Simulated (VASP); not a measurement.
Here is a VASP 6.6.1 calculation.

Contents of INCAR:

```
  PREC = Accurate
  ENCUT = 400
  EDIFF = 1E-8
  ISMEAR = -1
  SIGMA = 0.05
  LREAL = False
  LASPH = True
  NELM = 120
  ALGO = Normal
  ISIF = 2
  LWAVE = False
  LCHARG = False
  GGA = PE
  LEFG = True
  NBANDS = 9
  GGA_COMPAT = False
```

KPOINTS

```
regular mesh
0
Gamma
  14 14 14
```

File POSCAR:

```
Te
1.0
    0.0000000000      2.4669224210      2.3203972479
    2.4669224210      0.0000000000      2.3203972479
    2.4669224210      2.4669224210      0.0000000000
Te
1
Direct
    0.0000000000      0.0000000000      0.0000000000
```

Potentials or basis: VASP PAW PBE potentials, release 64 (Te).

Launch:

```sh
$ cat potpaw_PBE.64/Te/POTCAR > POTCAR
$ mpirun -np 1 vasp_std > vasp.out
```

Q: Predict the band gap on the k mesh.

A: Zero (bands 3 and 4 overlap by 5.33 eV).

Q: Estimate the pressure.

A: 0.0 GPa.

Electric field gradients, principal values (V/Å²):
```csv
atom,least,middle,greatest (by size)
1 Te,-13.120,-13.120,26.241
```

Caveat: without QUAD_EFG the Cq values of the log hold for a quadrupole moment of 1 mb, not for the nuclei; spin-orbit coupling is left out, which moves the levels of the heavy elements.

Cost: the VASP run behind this took 51 s on one MPI rank of AMD EPYC 7R43 (Zen 3). The host was shared with other jobs.
